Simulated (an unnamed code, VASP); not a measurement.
**Bi2B3Br: VASP beside the unnamed code**

INCAR

```
  ALGO = Normal
  EDIFF = 1E-7
  EDIFFG = -0.04
  ENCUT = 1230
  GGA = PE
  GGA_COMPAT = False
  IBRION = 2
  ISIF = 3
  ISMEAR = 0
  LASPH = True
  LCHARG = False
  LREAL = False
  LWAVE = False
  NELM = 120
  NELMIN = 4
  NSW = 90
  PREC = Accurate
  SIGMA = 0.1
```

The input KPOINTS:

```
k-points
0
Gamma
  3 3 3
```

The input POSCAR:

```
Bi2B3Br
1.0
    3.3036817200      1.9073815300      3.5418033300
   -3.3036817200      1.9073815300      3.5418033300
    0.0000000000     -3.8147630600      3.5418033300
B Bi Br
3 2 1
Direct
    0.1445593600      0.7879056100      0.1445593600
    0.1445593600      0.1445593600      0.7879056100
    0.7879056100      0.1445593600      0.1445593600
    0.3506147400      0.3506147400      0.3506147400
    0.7794442800      0.7794442800      0.7794442800
    0.0824475200      0.0824475200      0.0824475200
```

Input for the unnamed code:

```yaml
crystal:
  lattice:
    - [3.30368172, 1.90738153, 3.54180333]
    - [-3.30368172, 1.90738153, 3.54180333]
    - [0.0, -3.81476306, 3.54180333]
  atoms:
    - { symbol: B, position: [0.14455936, 0.78790561, 0.14455936] }
    - { symbol: B, position: [0.14455936, 0.14455936, 0.78790561] }
    - { symbol: B, position: [0.78790561, 0.14455936, 0.14455936] }
    - { symbol: Bi, position: [0.35061474, 0.35061474, 0.35061474] }
    - { symbol: Bi, position: [0.77944428, 0.77944428, 0.77944428] }
    - { symbol: Br, position: [0.08244752, 0.08244752, 0.08244752] }
basis:
  ecutwfc: 420
kpoints:
  mp_grid: { grid: [3, 3, 3] }
hamiltonian:
  xc: pbe
scf:
  occupations: { method: gaussian, width: 0.1 }
  lower_state_search: "off"
output:
  forces: true
  stress: true
  eigenvalues: true
relax:
  adjacent_minimum: "off"
  f_tol: 0.04
  max_steps: 70
  cell: { stress_tol: 0.4 }
```

Alike in both runs: task relaxation of cell and atoms; functional PBE; k mesh 3 × 3 × 3; occupations gaussian, width 0.1 eV; no spin polarisation.

```csv
,VASP,unnamed code
version,VASP 6.6.1,unnamed code
potentials or method,"VASP PAW PBE potentials, release 64 (B_h, Bi_d, Br)","scalar-relativistic, plane waves, PAW"
plane-wave cutoff (eV),1230,420
valence electrons in the cell,46,46
```

```csv
,VASP,unnamed code,unnamed code less VASP
relaxed volume (Å³/atom),22.91,24.80,+1.890
relaxed length of the cell vector where the two differ most in proportion (Å),5.364,7.564,+2.2005
```

One of these differences is far larger than is usual between the two programs; its cause wasn't traced.

The k mesh is coarse, so the values compare programs but aren't converged. Neither program's run includes spin-orbit coupling.

Run times:

|  | VASP | unnamed code |
| --- | --- | --- |
| wall time | not given | 139 s |
| run on | 1 core | 1 thread |
| processor | AMD EPYC 7R43 (Zen 3) | Arm Neoverse V2 |
| launch command | `mpirun -np 1 vasp_std > vasp.out` | `dft run input.yaml --threads 1 --pin off --max-ram 2560MiB --backend cpu --events-out ev --progress --plain --runs-dir out` |

Each run was timed once on a host shared with other jobs, which can slow it. The unnamed code's time covers its whole relaxation, of 54 steps. The unnamed code was a development build. These times show the scale of the cost.
